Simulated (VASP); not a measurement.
# LuH2 (P6/mmm) in VASP: a series of runs

The runs below take LuH2 through relaxation of cell and atoms, single point, with LDA.

All numbers are computed with VASP 6.6.1; they aren't measurements. Logs are shortened: lines on timing, memory, paths and dates and some standing lists are left out, and cuts for length are marked.

## 1. The cell of the first run

It takes space group P6/mmm (No. 191, hexagonal). Conventional cell: a = 3.170 Å, b = 3.170 Å, c = 3.487 Å, α = 90.00°, β = 90.00°, γ = 120.00°. Within 3.3 Å of Lu (site symmetry 6/mmm) lie 12 H at 2.53 Å and 6 Lu at 3.17 Å. Within 2.4 Å of H (site symmetry -6m2) lie 3 H at 1.83 Å.

## 2. Relaxation of cell and atoms, LDA

File INCAR:

```
PREC = Accurate ; ENCUT = 600
EDIFF = 1E-7 ; ISMEAR = 0
SIGMA = 0.1 ; LREAL = F
LASPH = T ; NELM = 60
ALGO = Normal ; ISIF = 3
LWAVE = F ; LCHARG = F
GGA = CA ; IBRION = 2
NSW = 80 ; EDIFFG = -0.02
```

File KPOINTS:

```
regular mesh
0
Gamma
  8 8 7
```

File POSCAR:

```
LuH2
1.0
    3.1700000000      0.0000000000      0.0000000000
   -1.5850000000      2.7453005300      0.0000000000
    0.0000000000      0.0000000000      3.4870000000
Lu H
1 2
Direct
    0.0000000000      0.0000000000      0.0000000000
    0.3333333333      0.6666666667      0.5000000000
    0.6666666667      0.3333333333      0.5000000000
```

Potentials or basis: VASP PAW PBE potentials, release 64 (Lu, H).

Run with:

```sh
> cat potpaw_PBE.64/Lu/POTCAR potpaw_PBE.64/H/POTCAR > POTCAR
> mpirun -np 1 vasp_std > vasp.out
```

OUTCAR:

```text
PREC = Accurate
   ENCUT = 600
   EDIFF = 1E-7
   ISMEAR = 0
   LREAL = F
   LASPH = T
   NELM = 60
   ISIF = 3
   GGA = CA
   IBRION = 2
   NSW = 80
   EDIFFG = -0.02

 ion  position               nearest neighbor table
   1  0.000  0.000  0.000-
   2  0.333  0.667  0.500-
   3  0.667  0.333  0.500-

  LATTYP: Found a hexagonal cell.
 ALAT       =     3.1700000000
 C/A-ratio  =     1.1000000000

  Lattice vectors:

 A1 = (   3.1700000000,   0.0000000000,   0.0000000000)
 A2 = (  -1.5850000000,   2.7453005300,   0.0000000000)
 A3 = (   0.0000000000,   0.0000000000,   3.4870000000)

Analysis of symmetry for initial positions (statically):
=====================================================================
 Subroutine PRICEL returns:
 Original cell was already a primitive cell.

 Routine SETGRP: Setting up the symmetry group for a
 hexagonal supercell.

 Subroutine GETGRP returns: Found 24 space group operations
 (whereof 24 operations were pure point group operations)
 out of a pool of 24 trial point group operations.

The static configuration has the point symmetry D_6h.

Analysis of symmetry for dynamics (positions and initial velocities):
=====================================================================
 Subroutine PRICEL returns:
 Original cell was already a primitive cell.

 Routine SETGRP: Setting up the symmetry group for a
 hexagonal supercell.

 Subroutine GETGRP returns: Found 24 space group operations
 (whereof 24 operations were pure point group operations)
 out of a pool of 24 trial point group operations.

The dynamic configuration has the point symmetry D_6h.

 Subroutine INISYM returns: Found 24 space group operations
 (whereof 24 operations are pure point group operations),
 and found     1 'primitive' translations

----------------------------------------------------------------------------------------

                                     Primitive cell

  volume of cell :      30.3460

  direct lattice vectors                    reciprocal lattice vectors
     3.170000000  0.000000000  0.000000000     0.315457413  0.182129422  0.000000000
    -1.585000000  2.745300530  0.000000000     0.000000000  0.364258845  0.000000000
     0.000000000  0.000000000  3.487000000     0.000000000  0.000000000  0.286779467

  length of vectors
[... 88 lines left out ...]
   IBRION =      2    ionic relax: 0-MD 1-quasi-New 2-CG
   NFREE  =      1    steps in history (QN), initial steepest desc. (CG)
   ISIF   =      3    stress and relaxation
   ISYM   =      2    0-nonsym 1-usesym 2-fastsym
   POTIM  = 0.5000    time-step for ionic-motion
   TEBEG  =    0.0;   TEEND  =   0.0 temperature during run
   PSTRESS=    0.0 pullay stress
   NELECT =      27.0000    total number of electrons
   NUPDOWN=      -1.0000    fix difference up-down
   EMIN   =  10.00;   EMAX   =-10.00  energy-range for DOS
   EFERMI =   0.00;   METHOD = LEGACY
   ISMEAR =     0;   SIGMA  =   0.10  broadening in eV -4-tet -1-fermi 0-gaus
   EFERMI_NEDOS =   21; number of points for ismear=-14 and -15
   IALGO  =     38    algorithm
   IMIX   =      4    mixing-type and parameters
     AMIX     =   0.40;   BMIX     =  1.00
     AMIX_MAG =   1.60;   BMIX_MAG =  1.00
  volume/ion in A,a.u.               =      10.12        68.26
  Fermi-wavevector in a.u.,A,eV,Ry     =   1.574571  2.975509 33.732590  2.479275
  Thomas-Fermi vector in A             =   2.675686
   LORBIT       =      0    0 simple, 1 ext, 2 COOP (PROOUT), +10 PAW based schemes
   GGA     = CA    functional components
   LHFCALC =     F    Hartree Fock is set to
   AEXX    =    0.0000 exact exchange contribution
   IVDW    =     0    specifies the selected vdW correction
   LEPSILON=     F    determine dielectric tensor
   LRPA    =     F    only Hartree local field effects (RPA)
 conjugate gradient relaxation of ions
 non-spin polarized calculation
 Gauss-broadening in eV      SIGMA  =   0.10
  energy-cutoff  :      600.00
  volume of cell :       30.35
 maximum number of plane-waves:      1025
 NGX is ok and might be reduce to    28

--------------------------------------- Ionic step        1  -------------------------------------------

 number of electron      26.9999996 magnetization

 Free energy of the ion-electron system (eV)
  ---------------------------------------------------
  ext. energy  EPLUGINS =         0.00000000
  ---------------------------------------------------
  free energy    TOTEN  =       -11.75501996 eV

  energy without entropy =      -11.74697479  energy(sigma->0) =      -11.75099738

------------------------ aborting loop because EDIFF is reached ----------------------------------------

  FORCE on cell =-STRESS in cart. coord.  units (eV):
  Direction    XX          YY          ZZ          XY          YZ          ZX
  --------------------------------------------------------------------------------------
  -------------------------------------------------------------------------------------
  Total        0.7641237      0.7641237     -5.0142132     -0.0000000      0.0000000      0.0000000
  in kB       40.3434597     40.3434597   -264.7355578     -0.0000000      0.0000000      0.0000000
  external PRESSURE =     -61.3495461 kB  Pullay stress =       0.0000000 kB
[... 246 lines left out ...]
--------------------------------------- Ionic step        8  -------------------------------------------

 number of electron      26.9999998 magnetization

 Free energy of the ion-electron system (eV)
  ---------------------------------------------------
  ext. energy  EPLUGINS =         0.00000000
  ---------------------------------------------------
  free energy    TOTEN  =       -12.34422797 eV

  energy without entropy =      -12.33870327  energy(sigma->0) =      -12.34146562

 E-fermi :   3.5652     XC(G=0): -12.3325

 val. band max:        3.5394357257   @ k =   0.3750   0.1250   0.1429
 cond. band min:       3.5654670869   @ k =   0.5000   0.0000   0.1429
 fundamental gap:      0.0260313612
 Fermi energy:         3.5652436052

 k-point     1 :       0.0000    0.0000    0.0000
  band No.  band energies     occupation
      1     -52.3839      2.00000
      2     -23.0033      2.00000
      3     -23.0033      2.00000
      4     -22.6968      2.00000
      5      -6.9545      2.00000
      6      -1.6685      2.00000
[... 457 lines left out ...]
      4     -23.0518      2.00000
      5      -3.5734      2.00000
      6      -1.7319      2.00000
[... 9 lines left out ...]
     16       5.9722      0.00000
     17       8.3479      0.00000

 [... further k-points ...]
[... 5 lines left out ...]
  --------------------------------------------------------------------------------------
  -------------------------------------------------------------------------------------
  Total       -0.0095045     -0.0095045      0.0018828      0.0000000      0.0000000      0.0000000
  in kB       -0.5606508     -0.5606508      0.1110631      0.0000000      0.0000000      0.0000000
  external PRESSURE =      -0.3367461 kB  Pullay stress =       0.0000000 kB
[... 18 lines left out ...]
  FREE ENERGIE OF THE ION-ELECTRON SYSTEM (eV)
  ---------------------------------------------------
  free  energy   TOTEN  =       -12.3442279670 eV

  energy  without entropy=      -12.3387032676  energy(sigma->0) =      -12.34146562

 reached required accuracy - stopping structural energy minimisation
```

It took 1.9 min on 1 thread of Intel Xeon (Emerald Rapids), shared host; peak memory 0.18 GiB.

Results:

```
Free energy                           : -12.3442 eV
Relaxed volume                        : 9.05 Å³/atom
Relaxed cell                          : a = 3.284 Å, b = 3.284 Å, c = 2.909 Å, α = 90.00°, β = 90.00°, γ = 120.00°
Space group after relaxing (to 0.1 Å) : P6/mmm (No. 191)
Energy gained by relaxing             : 196.4 meV/atom
Ionic steps                           : 8
Pressure after relaxing               : 0.0 GPa
Band gap on the k mesh                : zero (an odd number of electrons rules out a gap without spin polarisation)
```

Step by step:
```csv
step,energy change (eV),largest force (eV/Å),pressure (GPa),volume (Å³)
1,0.0000,0.0000,-6.13,30.35
2,-0.3754,0.0000,-4.14,28.59
3,-0.5849,0.0000,2.06,26.57
4,-0.5846,0.0000,1.69,26.65
5,-0.5888,0.0000,-0.01,27.13
6,-0.5890,0.0000,-0.25,27.22
7,-0.5890,0.0000,-0.26,27.23
8,-0.5892,0.0000,-0.03,27.16
```

Final structure:
```
CELL_PARAMETERS angstrom
3.28356 0.00000 0.00000
-1.64178 2.84365 0.00000
0.00000 0.00000 2.90888
ATOMIC_POSITIONS crystal
Lu 0.00000 0.00000 0.00000
H 0.33333 0.66667 0.50000
H 0.66667 0.33333 0.50000
```

Caveat: a cell axis changed by over 15 % at a fixed basis, so the end point is rough; the PAW data sets were made with another functional, which shifts forces and pressure a little; spin-orbit coupling is left out, which moves the levels of the heavy elements; an odd number of electrons without spin polarisation forces a metal; a magnetic or distorted state may lie lower.

## 3. Single point, LDA

This run uses another cell than the first one, of 9.02 Å³/atom.

File INCAR:

```
ALGO     = Normal         # electronic algorithm
EDIFF    = 1E-6           # SCF threshold, eV
ENCUT    = 520            # plane-wave cutoff, eV
GGA      = CA             # functional
ISIF     = 2              # what is computed and relaxed
ISMEAR   = 0              # smearing method
LASPH    = T              # aspherical terms in the spheres
LCHARG   = F              # write CHGCAR
LREAL    = F              # projectors in reciprocal space
LWAVE    = F              # write WAVECAR
NBANDS   = 20             # bands
NELM     = 60             # most SCF steps
PREC     = Accurate       # precision mode
SIGMA    = 0.1            # smearing width, eV
```

File KPOINTS:

```
k-points
0
Gamma
  8 8 8
```

File POSCAR:

```
LuH2
1.0
    3.2954900303      0.0000000000      0.0000000000
   -1.6477450152      2.8539780842      0.0000000000
    0.0000000000      0.0000000000      2.8760162801
Lu H
1 2
Direct
    0.0000000000      0.0000000000      0.0000000000
    0.3333333333      0.6666666667      0.5000000000
    0.6666666667      0.3333333333      0.5000000000
```

Potentials or basis: VASP PAW PBE potentials, release 64 (Lu, H).

Run with:

```sh
> cat potpaw_PBE.64/Lu/POTCAR potpaw_PBE.64/H/POTCAR > POTCAR
> mpirun -np 1 vasp_std > vasp.out
```

It took 14 s on 1 thread of Intel Xeon 8481C, shared host; peak memory 0.17 GiB.

It converged, with:

| Property | Result |
| --- | --- |
| Free energy | -12.3539 eV |
| Pressure | 0.4 GPa |
| Band gap on the k mesh | zero (an odd number of electrons rules out a gap without spin polarisation) |

Stress tensor (GPa, compression positive):
```
0.37 0.00 0.00
0.00 0.37 0.00
0.00 0.00 0.60
```

Levels at points of the mesh, in eV from the Fermi level:
| k point | band 12 | band 13 | band 14 | band 15 | band 16 | band 17 |
| --- | --- | --- | --- | --- | --- | --- |
| (0.00, 0.00, 0.00) | -4.99 | -0.94 | 1.17 | 1.17 | 1.43 | 7.21 |
| (0.50, 0.00, 0.00) | -4.95 | -4.90 | -0.92 | 3.86 | 6.53 | 6.55 |
| (0.00, 0.00, 0.50) | -4.97 | -3.48 | 2.49 | 2.49 | 2.76 | 2.77 |
| (0.50, 0.00, 0.50) | -4.98 | -2.04 | -1.03 | 0.90 | 3.77 | 7.25 |

Caveat: the PAW data sets were made with another functional, which shifts forces and pressure a little; spin-orbit coupling is left out, which moves the levels of the heavy elements; an odd number of electrons without spin polarisation forces a metal; a magnetic or distorted state may lie lower.

The gap in the log of VASP goes by the Fermi energy; the results here count the filled bands.